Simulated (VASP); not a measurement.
# Mg5Zn11Si16P32 (P1) in VASP: single point with HSE06

Aim: the single point of Mg5Zn11Si16P32 with HSE06.

Program: VASP 6.6.1. These are calculated values, not measurements. Logs are shortened: lines on timing, memory, paths and dates and some standing lists are left out, and cuts for length are marked.

## 1. The cell of the first run

The typed cell holds 64 atoms: a = 10.891 Å, b = 10.889 Å, c = 10.438 Å, α = 90.00°, β = 90.00°, γ = 90.00°.

## 2. Single point, HSE06

The input, POSCAR:

```
Mg5Zn11Si16P32
1.0
   10.8913450000     -0.0000580000     -0.0000140000
   -0.0000580000     10.8887600000     -0.0000140000
   -0.0000130000     -0.0000130000     10.4380660000
Zn Mg Si P
11 5 16 32
Direct
    0.9990640000      0.0008760000      0.0021900000
    0.0001270000      0.4990100000      0.0017700000
    0.4992770000      0.5013780000      0.0030640000
    0.0012560000      0.2507930000      0.2501920000
    0.0000920000      0.7482700000      0.2496020000
    0.4990310000      0.2487730000      0.2495120000
    0.5016770000      0.7504470000      0.2504820000
    0.2513980000      0.4990090000      0.7514750000
    0.7529680000      0.0000050000      0.7514460000
    0.2512340000      0.2503240000      0.4994650000
    0.7508150000      0.7510770000      0.4993580000
    0.4996940000      0.9983880000      0.9990700000
    0.2471820000      0.9981200000      0.7507520000
    0.7481950000      0.4989380000      0.7508120000
    0.2489300000      0.7493350000      0.4989230000
    0.7472160000      0.2481400000      0.4988330000
    0.9981410000      0.0006040000      0.4985230000
    0.0030120000      0.5002140000      0.4995250000
    0.5031090000      0.0000720000      0.5000860000
    0.4980640000      0.5002210000      0.4948240000
    0.2480500000      0.0020260000      0.2495690000
    0.2504530000      0.4975550000      0.2482290000
    0.7528770000      0.9981320000      0.2493220000
    0.7504290000      0.5029400000      0.2484450000
    0.2473580000      0.2554340000      0.0012220000
    0.2479030000      0.7448580000      0.0021650000
    0.7525260000      0.2503200000      0.0023490000
    0.7537230000      0.7495580000      0.0007090000
    0.0027440000      0.2510720000      0.7499310000
    0.9979640000      0.7493790000      0.7528530000
    0.4972130000      0.2526430000      0.7518570000
    0.5039070000      0.7474390000      0.7487190000
    0.1331250000      0.1269690000      0.1238010000
    0.1318960000      0.6207190000      0.1262880000
    0.6405040000      0.1282170000      0.1306280000
    0.6341920000      0.6272170000      0.1239660000
    0.1121800000      0.1285140000      0.6188580000
    0.1119950000      0.6209740000      0.6317910000
    0.6108890000      0.1209620000      0.6338560000
    0.6120700000      0.6265540000      0.6161440000
    0.3667840000      0.3743850000      0.1251400000
    0.3590110000      0.8686510000      0.1303750000
    0.8679200000      0.3761250000      0.1259060000
    0.8679090000      0.8737670000      0.1251530000
    0.3754260000      0.1156890000      0.3752690000
    0.3773330000      0.6122350000      0.3671920000
    0.8785440000      0.1118950000      0.3692640000
    0.8755430000      0.6166670000      0.3757780000
    0.1266410000      0.3828430000      0.3746530000
    0.1195480000      0.8891050000      0.3701430000
    0.6206640000      0.3885360000      0.3675260000
    0.6266870000      0.8836440000      0.3739910000
    0.1237100000      0.3693610000      0.8755680000
    0.1195850000      0.8598370000      0.8826030000
    0.6199270000      0.3613760000      0.8828110000
    0.6327770000      0.8593730000      0.8699110000
    0.3833330000      0.3762340000      0.6230710000
    0.3946020000      0.8745690000      0.6259860000
    0.8931640000      0.3746500000      0.6237980000
    0.8831860000      0.8748620000      0.6251420000
    0.3704720000      0.1454070000      0.8763110000
    0.3759970000      0.6326740000      0.8748510000
    0.8764320000      0.1342060000      0.8749940000
    0.8795250000      0.6351920000      0.8815220000
```

The input, INCAR.step1:

```
PREC     = Accurate       # precision mode
ENCUT    = 520            # plane-wave cutoff, eV
EDIFF    = 1E-5           # SCF threshold, eV
ISMEAR   = -1             # smearing method
SIGMA    = 0.05           # smearing width, eV
LREAL    = Auto         
LASPH    = True           # aspherical terms in the spheres
NELM     = 60             # most SCF steps
ALGO     = Normal         # electronic algorithm
ISIF     = 2              # what is computed and relaxed
LWAVE    = True           # write WAVECAR
LCHARG   = False          # write CHGCAR
NBANDS   = 221            # bands
GGA      = PE             # functional
LUSENCCL = False
```

The input, INCAR.step2:

```
PREC     = Accurate       # precision mode
ENCUT    = 520            # plane-wave cutoff, eV
EDIFF    = 1E-6           # SCF threshold, eV
ISMEAR   = -1             # smearing method
SIGMA    = 0.05           # smearing width, eV
LREAL    = Auto         
LASPH    = True           # aspherical terms in the spheres
NELM     = 60             # most SCF steps
ALGO     = Normal         # electronic algorithm
ISIF     = 2              # what is computed and relaxed
LWAVE    = False          # write WAVECAR
LCHARG   = False          # write CHGCAR
GGA      = PE             # functional
LHFCALC  = True           # exact exchange
HFSCREEN = 0.2079         # screening, 1/A
PRECFOCK = Fast         
NBANDS   = 221            # bands
ISTART   = 1            
LUSENCCL = False
```

The input, KPOINTS:

```
regular mesh
0
Gamma
  1 1 1
```

Potentials or basis: VASP PAW PBE potentials, release 64 (Zn, Mg, Si, P).

Command:

```sh
$ cat potpaw_PBE.64/Zn/POTCAR potpaw_PBE.64/Mg/POTCAR potpaw_PBE.64/Si/POTCAR potpaw_PBE.64/P/POTCAR > POTCAR
$ cp INCAR.step1 INCAR
$ mpirun -np 1 vasp_gam > vasp.out
$ cp INCAR.step2 INCAR
$ mpirun -np 1 vasp_gam > vasp.out
```

OUTCAR:

```text
PREC = Accurate
   ENCUT = 520
   EDIFF = 1E-6
   ISMEAR = -1
   LREAL = Auto
   LASPH = True
   NELM = 60
   ISIF = 2
   GGA = PE
   LHFCALC = True
   HFSCREEN = 0.2079
   PRECFOCK = Fast
   ISTART = 1

 ion  position               nearest neighbor table
   1  0.999  0.001  0.002-  44 2.37  33 2.37  54 2.37  63 2.38
   2  0.000  0.499  0.002-  64 2.35  34 2.35  53 2.35  43 2.35
   3  0.499  0.501  0.003-  41 2.37  55 2.37  36 2.37  62 2.37
   4  0.001  0.251  0.250-  47 2.37  49 2.37  33 2.37  43 2.38
   5  0.000  0.748  0.250-  44 2.37  50 2.37  48 2.37  34 2.38
   6  0.499  0.249  0.250-  51 2.36  41 2.37  45 2.37  35 2.37
[... 56 lines left out ...]
  63  0.876  0.134  0.875-  27 2.28  29 2.28   9 2.37   1 2.38
  64  0.880  0.635  0.882-  28 2.23  30 2.24   2 2.35  14 2.47

  LATTYP: Found a simple orthorhombic cell.
 ALAT       =    10.4380660000
 B/A-ratio  =     1.0431779221
 C/A-ratio  =     1.0434255733

  Lattice vectors:

 A1 = (  -0.0000130000,  -0.0000130000,  10.4380660000)
 A2 = (   0.0000580000, -10.8887600000,   0.0000140000)
 A3 = (  10.8913450000,  -0.0000580000,  -0.0000140000)

Analysis of symmetry for initial positions (statically):
=====================================================================
 Subroutine PRICEL returns:
 Original cell was already a primitive cell.

 Routine SETGRP: Setting up the symmetry group for a
 simple orthorhombic supercell.

 Subroutine GETGRP returns: Found  1 space group operations
 (whereof  1 operations were pure point group operations)
 out of a pool of  8 trial point group operations.

The static configuration has the point symmetry C_1 .

Analysis of symmetry for dynamics (positions and initial velocities):
=====================================================================
 Subroutine PRICEL returns:
 Original cell was already a primitive cell.

 Routine SETGRP: Setting up the symmetry group for a
 simple orthorhombic supercell.

 Subroutine GETGRP returns: Found  1 space group operations
 (whereof  1 operations were pure point group operations)
 out of a pool of  8 trial point group operations.

The dynamic configuration has the point symmetry C_1 .

 Subroutine INISYM returns: Found  1 space group operations
 (whereof  1 operations are pure point group operations),
 and found     1 'primitive' translations

----------------------------------------------------------------------------------------

                                     Primitive cell

  volume of cell :    1237.8841

  direct lattice vectors                    reciprocal lattice vectors
    10.891345000 -0.000058000 -0.000014000     0.091816025  0.000000489  0.000000114
    -0.000058000 10.888760000 -0.000014000     0.000000489  0.091837822  0.000000114
    -0.000013000 -0.000013000 10.438066000     0.000000123  0.000000123  0.095803188

  length of vectors
    10.891345000 10.888760000 10.438066000     0.091816025  0.091837822  0.095803188

  position of ions in fractional coordinates (direct lattice)
     0.999064000  0.000876000  0.002190000
     0.000127000  0.499010000  0.001770000
     0.499277000  0.501378000  0.003064000
     0.001256000  0.250793000  0.250192000
     0.000092000  0.748270000  0.249602000
     0.499031000  0.248773000  0.249512000
[... 56 lines left out ...]
     0.876432000  0.134206000  0.874994000
     0.879525000  0.635192000  0.881522000

  ion indices of the primitive-cell ions
   primitive index   ion index
                 1           1
                 2           2
                 3           3
                 4           4
                 5           5
                 6           6
[... 56 lines left out ...]
                63          63
                64          64

----------------------------------------------------------------------------------------

 KPOINTS: regular mesh

Automatic generation of k-mesh.
 Grid dimensions read from file:
 generate k-points for:    1    1    1

 Generating k-lattice:

  Cartesian coordinates                     Fractional coordinates (reciprocal lattice)
     0.091816025  0.000000489  0.000000114     1.000000000 -0.000000000  0.000000000
     0.000000489  0.091837822  0.000000114    -0.000000000  1.000000000 -0.000000000
     0.000000123  0.000000123  0.095803188     0.000000000  0.000000000  1.000000000

  Length of vectors
     0.091816025  0.091837822  0.095803188

  Shift w.r.t. Gamma in fractional coordinates (k-lattice)
     0.000000000  0.000000000  0.000000000

 Subroutine IBZKPT returns following result:
 ===========================================

 Found      1 irreducible k-points:

 Following reciprocal coordinates:
            Coordinates               Weight
  0.000000  0.000000  0.000000      1.000000
   k-points           NKPTS =      1   k-points in BZ     NKDIM =      1   number of bands    NBANDS=    221
   number of dos      NEDOS =    301   number of ions     NIONS =     64
   total plane-waves  NPLWV = 564480
   dimension x,y,z NGX =    84 NGY =   84 NGZ =   80
   dimension x,y,z NGXF=   168 NGYF=  168 NGZF=  160
   ions per type =              11   5  16  32
   NGX,Y,Z   is equivalent  to a cutoff of  12.82, 12.82, 12.74 a.u.
   NGXF,Y,Z  is equivalent  to a cutoff of  25.64, 25.65, 25.48 a.u.
 SYSTEM =  unknown system
   PREC   = accura    normal or accurate (medium, high low for compatibility)
   ISTART =      1    job   : 0-new  1-cont  2-samecut
   ICHARG =      0    charge: 1-file 2-atom 10-const
   ISPIN  =      1    spin polarized calculation?
   LNONCOLLINEAR =      F non collinear calculations
   LSORBIT =      F    spin-orbit coupling
   LASPH  =      T    aspherical Exc in radial PAW
   ENCUT  =  520.0 eV  38.22 Ry    6.18 a.u.  20.25 20.25 19.41*2*pi/ulx,y,z
   NELM   =     60;   NELMIN=  2; NELMDL=  0     # of ELM steps
   EDIFF  = 0.1E-05   stopping-criterion for ELM
   LREAL  =      T    real-space projection
   EDIFFG = 0.1E-04   stopping-criterion for IOM
   NSW    =      0    number of steps for IOM
   IBRION =     -1    ionic relax: 0-MD 1-quasi-New 2-CG
   NFREE  =      0    steps in history (QN), initial steepest desc. (CG)
   ISIF   =      2    stress and relaxation
   ISYM   =      3    0-nonsym 1-usesym 2-fastsym
   POTIM  = 0.5000    time-step for ionic-motion
   TEBEG  =    0.0;   TEEND  =   0.0 temperature during run
   PSTRESS=    0.0 pullay stress
   NELECT =     366.0000    total number of electrons
   NUPDOWN=      -1.0000    fix difference up-down
   EMIN   =  10.00;   EMAX   =-10.00  energy-range for DOS
   EFERMI =   0.00;   METHOD = LEGACY
   ISMEAR =    -1;   SIGMA  =   0.05  broadening in eV -4-tet -1-fermi 0-gaus
   EFERMI_NEDOS =   21; number of points for ismear=-14 and -15
   IALGO  =     38    algorithm
   IMIX   =      1    mixing-type and parameters
     AMIX     =   0.40;   BMIX     =  1.00
     AMIX_MAG =   1.60;   BMIX_MAG =  1.00
  volume/ion in A,a.u.               =      19.34       130.53
  Fermi-wavevector in a.u.,A,eV,Ry     =   1.090624  2.060981 16.183607  1.189462
  Thomas-Fermi vector in A             =   2.226853
   LORBIT       =      0    0 simple, 1 ext, 2 COOP (PROOUT), +10 PAW based schemes
   GGA     = PE    functional components
   LHFCALC =     T    Hartree Fock is set to
   PRECFOCK=fast      Normal, Fast or Accurate (Low or Medium for compatibility)
   ENCUT4O =  -1.0   cutoff for four orbital integrals eV
   NKREDX  =     1    reduce k-point grid by
   NKREDY  =     1    reduce k-point grid by
   NKREDZ  =     1    reduce k-point grid by
   AEXX    =    0.2500 exact exchange contribution
   HFSCREEN=    0.2079 screening length (either q_TF or 0.3 A-1)
   HFSCREENC=   0.2079 screening length for correlation (either q_TF or 0.3 A-1)
   ENCUTFOCK=  -1.0 apply spherical cutoff to Coloumb kernel
   IVDW    =     0    specifies the selected vdW correction
   LEPSILON=     F    determine dielectric tensor
   LRPA    =     F    only Hartree local field effects (RPA)
 non-spin polarized calculation
  energy-cutoff  :      520.00
  volume of cell :     1237.88
 maximum number of plane-waves:     16692
 NGX is ok and might be reduce to    84
  NGX = 42; NGY = 42; NGZ = 40

 number of electron     365.9999897 magnetization

 Free energy of the ion-electron system (eV)
  ---------------------------------------------------
  ext. energy  EPLUGINS =         0.00000000
  ---------------------------------------------------
  free energy    TOTEN  =      -350.89784482 eV

  energy without entropy =     -350.89784481  energy(sigma->0) =     -350.89784481

 E-fermi :   4.9897     XC(G=0):  -7.9640

 val. band max:        3.9921257891   @ k =   0.0000   0.0000   0.0000
 cond. band min:       5.9841125024   @ k =   0.0000   0.0000   0.0000
 fundamental gap:      1.9919867133
 Fermi energy:         4.9897274686

 k-point     1 :       0.0000    0.0000    0.0000
  band No.  band energies     occupation
      1     -10.1471      2.00000
      2      -9.4037      2.00000
      3      -9.3708      2.00000
      4      -9.3562      2.00000
      5      -9.3249      2.00000
      6      -9.0729      2.00000
[... 187 lines left out ...]
    194       6.9309      0.00000
    195       6.9805      0.00000
 [bands above 195 left out]

------------------------ aborting loop because EDIFF is reached ----------------------------------------

  FORCE on cell =-STRESS in cart. coord.  units (eV):
  Direction    XX          YY          ZZ          XY          YZ          ZX
  --------------------------------------------------------------------------------------
  -------------------------------------------------------------------------------------
  Total       11.6404508     11.6722565      7.7492513      0.1328851      0.1023303      0.2218586
  in kB       15.0660847     15.1072503     10.0297555      0.1719915      0.1324448      0.2871487
  external PRESSURE =      13.4010302 kB  Pullay stress =       0.0000000 kB

 VOLUME and BASIS-vectors are now :
 -----------------------------------------------------------------------------
  energy-cutoff  :      520.00
  volume of cell :     1237.88
      direct lattice vectors                 reciprocal lattice vectors
    10.891345000 -0.000058000 -0.000014000     0.091816025  0.000000489  0.000000114
    -0.000058000 10.888760000 -0.000014000     0.000000489  0.091837822  0.000000114
    -0.000013000 -0.000013000 10.438066000     0.000000123  0.000000123  0.095803188

 POSITION                                       TOTAL-FORCE (eV/Angst)
 -----------------------------------------------------------------------------------
     10.88115      0.00948      0.02285         0.005016      0.004797     -0.010503
      0.00135      5.43360      0.01847         0.002255     -0.031340     -0.033253
      5.43777      5.45936      0.03197        -0.001543     -0.011771     -0.024189
      0.01366      2.73082      2.61152        -0.018617      0.002270     -0.004469
      0.00096      8.14773      2.60535        -0.005731      0.007280     -0.025512
      5.43510      2.70880      2.60441        -0.008697     -0.003069     -0.042370
[... 56 lines left out ...]
      9.54550      1.46127      9.13323         0.035319      0.522295     -0.000636
      9.57916      6.91639      9.20136        -0.143972      0.338675     -0.134798
 -----------------------------------------------------------------------------------
    total drift:                                0.006607      0.009880      0.010939

  FREE ENERGIE OF THE ION-ELECTRON SYSTEM (eV)
  ---------------------------------------------------
  free  energy   TOTEN  =      -350.8978448169 eV

  energy  without entropy=     -350.8978448070  energy(sigma->0) =     -350.89784481
```

It took 5.7 min on 1 × NVIDIA H100 80GB with 1 thread of Intel Xeon Platinum 8481C at 2.70GHz (Sapphire Rapids), shared host; peak memory 1.7 GiB.

Results:

```yaml
Free_energy: -350.8978 eV
Pressure: 1.3 GPa
Largest_force: 0.523 eV/Å
Band_gap_on_the_k_mesh: 1.99 eV
```

Forces in eV/Å, atoms in the order of the input:
```
Zn   0.005  0.005 -0.011
Zn   0.002 -0.031 -0.033
Zn  -0.002 -0.012 -0.024
Zn  -0.019  0.002 -0.004
Zn  -0.006  0.007 -0.026
Zn  -0.009 -0.003 -0.042
Zn  -0.005  0.000 -0.026
Zn  -0.007  0.001 -0.036
Zn  -0.016  0.005 -0.032
Zn  -0.001 -0.010 -0.022
Zn   0.015 -0.019 -0.021
Mg   0.032  0.038  0.014
Mg   0.037  0.048  0.020
Mg   0.042  0.034  0.007
Mg   0.041  0.029  0.020
Mg   0.049  0.049  0.013
Si  -0.043 -0.026  0.003
Si  -0.090 -0.053 -0.012
Si  -0.085 -0.031 -0.011
Si  -0.058 -0.027  0.014
Si  -0.047 -0.069 -0.006
Si  -0.035 -0.038  0.021
Si  -0.023 -0.046  0.004
Si  -0.031 -0.094 -0.023
Si  -0.036 -0.069 -0.009
Si  -0.071 -0.024 -0.002
Si  -0.042 -0.058 -0.022
Si  -0.083 -0.063  0.018
Si  -0.073 -0.078  0.008
Si  -0.029 -0.077 -0.012
Si  -0.036 -0.068 -0.017
Si  -0.051 -0.065 -0.001
P    0.494  0.046  0.001
P    0.505  0.017  0.025
P    0.319 -0.124 -0.122
P    0.521  0.022  0.006
P   -0.307 -0.104  0.122
P   -0.296  0.170 -0.096
P   -0.300  0.165 -0.103
P   -0.327 -0.065  0.125
P   -0.468  0.048  0.032
P   -0.317  0.152 -0.090
P   -0.465  0.069  0.031
P   -0.453  0.059  0.011
P    0.058 -0.457  0.026
P   -0.073 -0.320  0.118
P   -0.100 -0.324  0.122
P    0.057 -0.451  0.043
P    0.029  0.507  0.012
P    0.140  0.337  0.100
P    0.109  0.345  0.125
P    0.027  0.512  0.010
P    0.057 -0.449  0.017
P    0.156 -0.297 -0.122
P    0.163 -0.298 -0.094
P   -0.078 -0.336  0.127
P    0.502  0.016  0.018
P    0.155 -0.028 -0.025
P    0.161 -0.026 -0.025
P    0.496  0.044  0.015
P   -0.013  0.149 -0.033
P    0.032  0.501  0.010
P    0.035  0.522 -0.001
P   -0.144  0.339 -0.135
```

Stress tensor (GPa, compression positive):
```
1.51 0.02 0.03
0.02 1.51 0.01
0.03 0.01 1.00
```

Caveat: the k points lie up to 0.60 Å⁻¹ apart; the PAW data sets were made with another functional, which shifts forces and pressure a little.
